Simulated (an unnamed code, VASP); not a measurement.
**Two plane-wave programs on CoSbH4**

```
Co Sb H
1.0
     2.63038   -2.68304    0.00000
     2.63038    2.68304    0.00000
     0.00000    0.00000    6.03379
Co Sb H
1 1 4
Direct
  0.50000 0.50000 0.50000
  0.00000 0.00000 0.50000
  0.58311 0.58311 0.75593
  0.41689 0.41689 0.75593
  0.41689 0.41689 0.24407
  0.58311 0.58311 0.24407
```

Alike in both runs: task relaxation of cell and atoms; functional PBE; k mesh 8 × 8 × 6; occupations gaussian, width 0.1 eV; no spin polarisation.

|  | VASP | unnamed code |
| --- | --- | --- |
| version | VASP 6.6.1 | unnamed code |
| potentials or method | VASP PAW PBE potentials, release 64 (Co, Sb, H) | scalar-relativistic, plane waves, PAW |
| plane-wave cutoff (eV) | 600 | 420 |
| valence electrons in the cell | 18 | 36 |

The unnamed code gave:

```
gap on the k mesh at the Fermi level, each at its own relaxed structure (eV)  : none
relaxed volume (Å³/atom)                                                      : 12.14
relaxed length of the cell vector where the two differ most in proportion (Å) : 5.174
```

Estimate VASP's values.

gap on the k mesh at the Fermi level, each at its own relaxed structure (eV): none; relaxed volume (Å³/atom): 12.16; relaxed length of the cell vector where the two differ most in proportion (Å): 5.196.

A gap of «none» marks a metal or a gap that the smearing closes. VASP's potentials hold 18 valence electrons a cell and the unnamed code's 36, so a difference there can come from the potentials and not from the codes.

Spin-orbit coupling is off throughout.

Time and hardware:

|  | VASP | unnamed code |
| --- | --- | --- |
| wall time | not given | 203 s |
| run on | 1 core | 1 thread |
| processor | Intel Xeon Platinum 8559C (Emerald Rapids) | Intel Xeon at 2.7 GHz |
| launch command | `mpirun -np 1 vasp_std > vasp.out` | `dft run input.yaml --threads 1 --pin off --max-ram 2560MiB --backend cpu --events-out ev --progress --plain --runs-dir out` |

Each time is that of a single run on a host shared with other jobs, which can slow it. The unnamed code's time covers its whole relaxation, of 14 steps. The unnamed code was a development build.
